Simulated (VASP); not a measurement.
Crystal: Cu.

```
Cu
1.0
    -1.44279    1.44279    1.37608
     1.44279   -1.44279    1.37608
     1.44279    1.44279   -1.37608
Cu
1
Direct
  0.00000 0.00000 0.00000
```

- Program: VASP 6.6.1
- Task: relaxation of cell and atoms
- Functional: BLYP
- Dispersion: D3(BJ)
- Potentials or basis: VASP PAW PBE potentials, release 64 (Cu)
- Cutoff: 600 eV
- k mesh: 14 × 14 × 14
- Occupations: fermi-dirac, width 0.15 eV
- Spin: no spin polarisation

At the start: pressure -3.3 GPa; volume 11.46 Å³/atom.

How do energy, volume and symmetry change on relaxing?

Over 4 steps the energy falls by 2.6 meV/atom and the volume is 11.21 Å³/atom (-2.2 %); space group I4/mmm (No. 139, to 0.1 Å) before and after.

The path:
```csv
step,energy change (eV),largest force (eV/Å),pressure (GPa),volume (Å³)
1,0.0000,0.0000,-3.33,11.46
2,-0.0015,0.0000,2.32,11.07
3,-0.0026,0.0000,0.00,11.22
4,-0.0026,0.0000,0.07,11.21
```

Final structure:
```
Cu
1.0
    -1.43293    1.43293    1.36505
     1.43293   -1.43293    1.36505
     1.43293    1.43293   -1.36505
Cu
1
Direct
  0.00000 0.00000 0.00000
```

Caveat: the dispersion term is far too large for a dense solid, which distorts pressure and volume; the PAW data sets were made with another functional, which shifts forces and pressure a little.

Timing: the BLYP+D3(BJ) cell relaxation behind this took 83 s (wall time) on one MPI rank of Intel Xeon 8481C. The command was `mpirun -np 1 vasp_std > vasp.out`. The host was shared with other jobs.
